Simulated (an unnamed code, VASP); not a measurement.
ScIn4 in VASP and in the unnamed code

```
Sc In
1.0
     5.28676    0.00000    0.00000
     0.00000    5.28676    0.00000
     0.00000    0.00000    5.28676
Sc In
1 4
Direct
  0.00000 0.00000 0.00000
  0.50000 0.00000 0.00000
  0.00000 0.50000 0.00000
  0.00000 0.00000 0.50000
  0.50000 0.50000 0.50000
```

Alike in both runs: task single point; functional PBE; k mesh 4 × 4 × 4; occupations gaussian, width 0.1 eV; no spin polarisation.

|  | VASP | unnamed code |
| --- | --- | --- |
| version | VASP 6.6.1 | unnamed code |
| potentials or method | VASP PAW PBE potentials, release 64 (Sc_sv, In_d) | scalar-relativistic, plane waves, PAW |
| plane-wave cutoff (eV) | 520 | 420 |
| valence electrons in the cell | 63 | 63 |

|  | VASP | unnamed code | unnamed code less VASP |
| --- | --- | --- | --- |
| gap on the k mesh at the Fermi level (eV) | none | none | - |
| pressure (GPa) | 7.1 | 7.1 | -0.04 |

A gap of «none» marks a metal or a gap that the smearing closes.

Cost of the runs:

|  | VASP | unnamed code |
| --- | --- | --- |
| wall time | not given | 3.1 s |
| run on | 1 core | 1 thread |
| processor | Intel Xeon 6975P-C (Granite Rapids) | Intel Xeon Platinum 8488C (Sapphire Rapids) |
| launch command | `mpirun -np 1 vasp_std > vasp.out` | `dft run input.yaml --threads 1 --pin off --max-ram 2560MiB --backend cpu --events-out ev --progress --plain --runs-dir out` |

Each run was timed once on a shared host, so it is rough. A time includes anything else that the run computed. The unnamed code was a development build. These times show the scale of the cost.
